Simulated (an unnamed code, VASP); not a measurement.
**One calculation of Mo12H, two programs**

```
Mo H
1.0
    -4.72025    4.72025    4.72025
     3.14683   -3.14683    3.14683
     3.14683    3.14683   -3.14683
Mo H
12 1
Cartesian
  -0.0515 -0.0285 -0.0095
  1.5743 1.5935 -1.6271
  1.5744 -1.5790 1.5774
  3.1972 -0.0275 -0.0085
  -1.5746 1.5795 1.5812
  -0.0063 3.1514 -0.0009
  0.0056 0.0054 3.1470
  1.5745 1.6033 1.6373
  -3.1430 3.1423 3.1410
  -1.5702 4.7183 1.5730
  -1.5766 1.5693 4.7163
  -0.0036 3.1408 3.1392
  1.5733 0.7991 0.0145
```

Alike in both runs: functional PBEsol; dispersion D4; k mesh 2 × 3 × 3; no spin polarisation.

The unnamed code relaxed the structure, and its values are those at the end. VASP's run is a single point on that final structure, the one shown.

|  | VASP | unnamed code |
| --- | --- | --- |
| version | VASP 6.6.1 | unnamed code |
| potentials or method | VASP PAW PBE potentials, release 64 (Mo_sv, H), cutoff 400 eV | plane waves, PAW |
| occupations | fermi-dirac, width 0.1 eV | fermi-dirac |
| valence electrons in the cell | 169 | 169 |

```tsv
	VASP	unnamed code	unnamed code less VASP
gap on the k mesh at the Fermi level (eV)	none	none	-
rms of the force components (eV/Å)	0.003	0.003	-0.0001
```

VASP's potentials were made for PBE, not for PBEsol. A gap of «none» marks a metal or a gap that the smearing closes.

The k mesh is coarse, so the values compare programs but aren't converged.
